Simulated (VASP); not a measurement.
Runs of VASP 6.6.1 on ZrO2. The structure is that of space group Fm-3m (No. 225), or close to it. The cells are those of the table. 

| cell | gap on the mesh (eV) | pressure (GPa) |
| --- | --- | --- |
| relaxed to 5 GPa from a = 3.558 Å, angles 60.0°, 3 atoms | 3.37 | 5.0 |
| relaxed to 2 GPa from a = 3.558 Å, angles 60.0°, 3 atoms | (b) | 2.0 |
| relaxed to 10 GPa from a = 3.537 Å, angles 60.0°, 3 atoms | (a) | 10.0 |
| relaxed to 20 GPa from a = 3.499 Å, angles 60.0°, 3 atoms | 3.49 | 20.0 |
| relaxed from a = 3.599 Å, angles 60.0°, 3 atoms | 3.32 | 0.0 |
| relaxed to -2 GPa from a = 3.604 Å, angles 60.0°, 3 atoms | 3.30 | -2.0 |
| relaxed to 40 GPa from a = 3.435 Å, angles 60.0°, 3 atoms | 3.62 | 40.0 |

Alike in all rows: task relaxation of cell and atoms; level PBEsol; potentials or basis VASP PAW PBE potentials, release 64 (Zr_sv, O); no spin polarisation; k mesh 8 × 8 × 8; cutoff (eV) 600; smearing gaussian 0.02 eV.

Q: Estimate the missing entries.

A: (a) 3.41; (b) 3.34.

Caveats: the PAW data sets were made with another functional, which shifts forces and pressure a little; the cell is relaxed towards a set pressure, so the run minimises the enthalpy, not the energy (at least some runs).

A k mesh can miss the band edges, and the runs leave out spin-orbit coupling on Zr.

Cost: 7 timed runs behind this (PBEsol cell relaxation; inputs of 3 atoms) needed 90 s to 9.9 min of wall time each (median 1.8 min), on one MPI rank of AMD EPYC 7R13. Launch command: `mpirun -np 1 vasp_std > vasp.out`. The hosts were shared with other jobs.
